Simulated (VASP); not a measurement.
Write the native input for VASP 6.6.1 that does the following.

* Task: single point
* Functional: PBE
* Potentials or basis: VASP PAW PBE potentials, release 64 (Te, Mo_sv)
* Cutoff: 520 eV
* k mesh: 14 × 14 × 3
* Occupations: fermi-dirac, width 0.02 eV
* Spin: no spin polarisation
* Dipole correction: no
* Further INCAR settings: ALGO = Normal; EDIFF = 1e-06; NBANDS = 35

The structure of Te2Mo lies in POSCAR:

```
Te2Mo
1.0
    3.5182000000      0.0000000000      0.0000000000
   -1.7591000000      3.0468505756      0.0000000000
    0.0000000000      0.0000000000     14.2530720000
Te Mo
4 2
Direct
    0.3333333333      0.6666666667      0.6224373059
    0.6666666667      0.3333333333      0.1224373059
    0.3333333333      0.6666666667      0.8775626941
    0.6666666667      0.3333333333      0.3775626941
    0.3333333333      0.6666666667      0.2500000000
    0.6666666667      0.3333333333      0.7500000000
```

This cell differs from its parent crystal: z stretched by +2 %, then relaxed in part.

The input as run:

INCAR

```
PREC     = Accurate       # precision mode
ENCUT    = 520            # plane-wave cutoff, eV
EDIFF    = 1E-6           # SCF threshold, eV
ISMEAR   = -1             # smearing method
SIGMA    = 0.02           # smearing width, eV
LREAL    = False          # projectors in reciprocal space
LASPH    = True           # aspherical terms in the spheres
NELM     = 60             # most SCF steps
ALGO     = Normal         # electronic algorithm
ISIF     = 2              # what is computed and relaxed
LWAVE    = False          # write WAVECAR
LCHARG   = False          # write CHGCAR
GGA      = PE             # functional
NBANDS   = 35             # bands
```

KPOINTS

```
regular mesh
0
Gamma
  14 14 3
```

Potentials or basis: VASP PAW PBE potentials, release 64 (Te, Mo_sv).

Run with:

```bash
$ cat potpaw_PBE.64/Te/POTCAR potpaw_PBE.64/Mo_sv/POTCAR > POTCAR
$ mpirun -np 1 vasp_std > vasp.out
```

Results of the run:

* Pressure: 1.7 GPa
* Largest force: 0.013 eV/Å
* Band gap on the k mesh: 0.84 eV (least direct gap 1.12 eV)

Caveat: the cell differs from its parent crystal (z stretched by +2 %, then relaxed in part); spin-orbit coupling is left out, which moves the levels of the heavy elements; this functional lacks dispersion, which binds layers or chains, so the pressure and a relaxed spacing across them are unreliable.

Run time: 2.8 min on 1 thread of AMD EPYC 9R45 96-Core Processor (Zen 5) (shared host), peak memory 0.37 GiB.
